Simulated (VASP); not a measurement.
CsI:

```
Cs I
1.0
     4.53605    0.00000    0.00000
     0.00000    4.53605    0.00000
     0.00000    0.00000    4.53605
Cs I
1 1
Direct
  0.00000 0.00000 0.00000
  0.50000 0.50000 0.50000
```

Base run:

* Program: VASP 6.6.1
* Functional: revPBE
* Dispersion: D4
* Potentials or basis: VASP PAW PBE potentials, release 64 (Cs_sv, I)
* Cutoff: 500 eV
* k mesh: 6 × 6 × 6
* Occupations: fermi-dirac, width 0.05 eV
* Spin: no spin polarisation

Its results: band gap on the k mesh 4.16 eV, indirect (least direct gap 4.25 eV); pressure 1.1 GPa.

Task: The run is repeated on the same cell with these changes: functional from revPBE to RPBE; dispersion from D4 to D3(BJ). What comes out?

Result: Band gap on the k mesh 4.22 eV, indirect (least direct gap 4.31 eV); pressure -6.2 GPa.

Several settings changed at once, so the effect can't be laid on one alone.

Caveats: the PAW data sets were made with another functional, which shifts forces and pressure a little; spin-orbit coupling is left out, which moves the levels of the heavy elements.

A k mesh can miss the band edges.

Wall-clock times with 2 atoms in the input: RPBE+D3(BJ) single point, 12 s; revPBE+D4 single point, 12 s. They ran on one MPI rank of Intel Xeon 6975P-C (Granite Rapids). Launch command: `mpirun -np 1 vasp_std > vasp.out`. This isn't a like-for-like benchmark. The hosts were shared with other jobs.
